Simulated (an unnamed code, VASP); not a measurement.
## V: VASP beside the unnamed code

Contents of INCAR:

```
SYSTEM = V
PREC = Accurate
ENCUT = 520
EDIFF = 1E-6
ISMEAR = -1
SIGMA = 0.1
LREAL = .FALSE.
LASPH = .TRUE.
NELM = 80
ALGO = Normal
ISIF = 2
LWAVE = .FALSE.
LCHARG = .FALSE.
GGA = RE
NBANDS = 34
```

Contents of KPOINTS:

```
Automatic mesh
0
G
  15 15 4
  0 0 0
```

Contents of POSCAR:

```
V
1.0
    2.6849341657      0.0000000000      0.0000000000
   -1.3424670828      2.3252211950      0.0000000000
    0.0000000000      0.0000000000      9.4065838159
V
4
Direct
    1.0000000000      1.0000000000      0.0000000000
    1.0000000000      1.0000000000      0.5000000000
    0.3333333333      0.6666666667      0.2500000000
    0.6666666667      0.3333333333      0.7500000000
```

Input for the unnamed code:

```yaml
crystal:
  lattice:
    - [2.6849341657, 0.0, 0.0]
    - [-1.3424670828, 2.325221195, 0.0]
    - [0.0, 0.0, 9.4065838159]
  atoms:
    - { symbol: V, position: [1.0, 1.0, 0.0] }
    - { symbol: V, position: [1.0, 1.0, 0.5] }
    - { symbol: V, position: [0.3333333333, 0.6666666667, 0.25] }
    - { symbol: V, position: [0.6666666667, 0.3333333333, 0.75] }
hamiltonian:
  xc: revpbe
  pseudopotentials:
    kind: paw
    paw:
      V: "pseudopotentials/V.paw"
basis:
  ecutwfc: 420
  fft_grid_basis: typed
kpoints:
  mp_grid: { grid: [15, 15, 4], shift: [0, 0, 0] }
magnetization:
  spin_polarized: false
scf:
  occupations: { method: fermi_dirac, width: 0.1 }
  lower_state_search: "off"
output:
  stress: true
```

Alike in both runs: task single point; functional revPBE; k mesh 15 × 15 × 4; occupations fermi-dirac, width 0.1 eV; no spin polarisation.

|  | VASP | unnamed code |
| --- | --- | --- |
| version | VASP 6.6.1 | unnamed code |
| potentials or method | VASP PAW PBE potentials, release 64 (V_sv) | plane waves (420 eV) with PAW, scalar-relativistic |
| plane-wave cutoff (eV) | 520 | 420 |
| valence electrons in the cell | 52 | 52 |

```tsv
	VASP	unnamed code	unnamed code less VASP
pressure (GPa)	-5.8	-6.0	-0.23
traceless stress, the component that is largest in VASP (GPa)	-0.11	-0.12	-0.015
```

VASP's potentials were made for PBE, not for revPBE.

Time and hardware:

|  | VASP | unnamed code |
| --- | --- | --- |
| wall time | not given | 4.3 s |
| run on | 1 core | 2 threads |
| processor | AMD EPYC 9R45 (Zen 5) | Arm Neoverse V1 |
| launch command | `mpirun -np 1 vasp_std > vasp.out` | not recorded |

Each time is that of a single run on a shared host, so it is rough. A time includes anything else that the run computed. The unnamed code was a development build.
